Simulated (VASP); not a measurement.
Here is a VASP 6.6.1 calculation.

Contents of POSCAR:

```
CsCl
1.0
    0.0000000000      3.6173142679      3.5020953315
    3.6173142679      0.0000000000      3.5020953315
    3.6173142679      3.6173142679      0.0000000000
Cs Cl
1 1
Direct
    0.0000000000      0.0000000000      0.0000000000
    0.5000000000      0.5000000000      0.5000000000
```

The input INCAR.step1:

```
SYSTEM = CsCl
ALGO = Normal ; EDIFF = 1E-5
ENCUT = 400 ; GGA = PE
GGA_COMPAT = .False. ; ISIF = 2
ISMEAR = 0 ; LASPH = .True.
LREAL = .False. ; LWAVE = .True.
NBANDS = 15 ; NELM = 120
PREC = Accurate ; SIGMA = 0.01
```

INCAR.step2

```
SYSTEM = CsCl
ALGO = Normal ; EDIFF = 1E-6
ENCUT = 400 ; GGA = PE
GGA_COMPAT = .False. ; HFSCREEN = 0.2079
ISIF = 2 ; ISMEAR = 0
ISTART = 1 ; LASPH = .True.
LCHARG = .True. ; LELF = .True.
LHFCALC = .True. ; LREAL = .False.
LVHAR = .True. ; LWAVE = .False.
NBANDS = 15 ; NELM = 120
PREC = Accurate ; PRECFOCK = Normal
SIGMA = 0.01
```

KPOINTS

```
k-points
0
Gamma
  4 4 4
  0 0 0
```

Potentials or basis: VASP PAW PBE potentials, release 64 (Cs_sv, Cl).

Launch:

```sh
$ cat potpaw_PBE.64/Cs_sv/POTCAR potpaw_PBE.64/Cl/POTCAR > POTCAR
$ cp INCAR.step1 INCAR
$ mpirun -np 1 vasp_std > vasp.out
$ cp INCAR.step2 INCAR
$ mpirun -np 1 vasp_std > vasp.out
```

What does it give for the pressure?

-0.5 GPa.

What does it give for the band gap on the k mesh?

5.93 eV (least direct gap 5.94 eV).

Stress tensor (GPa, compression positive):
```
-0.75  0.00  0.00
 0.00 -0.75  0.00
 0.00  0.00 -0.14
```

Caveat: the cell differs from its parent crystal (biaxial xy strain +3.3%); the PAW data sets were made with another functional, which shifts forces and pressure a little; spin-orbit coupling is left out, which moves the levels of the heavy elements.

The HSE06 single point behind this (2 atoms in its input) needed 24 min on one MPI rank of Intel Xeon 8259CL. The host was shared with other jobs, which can slow a run.
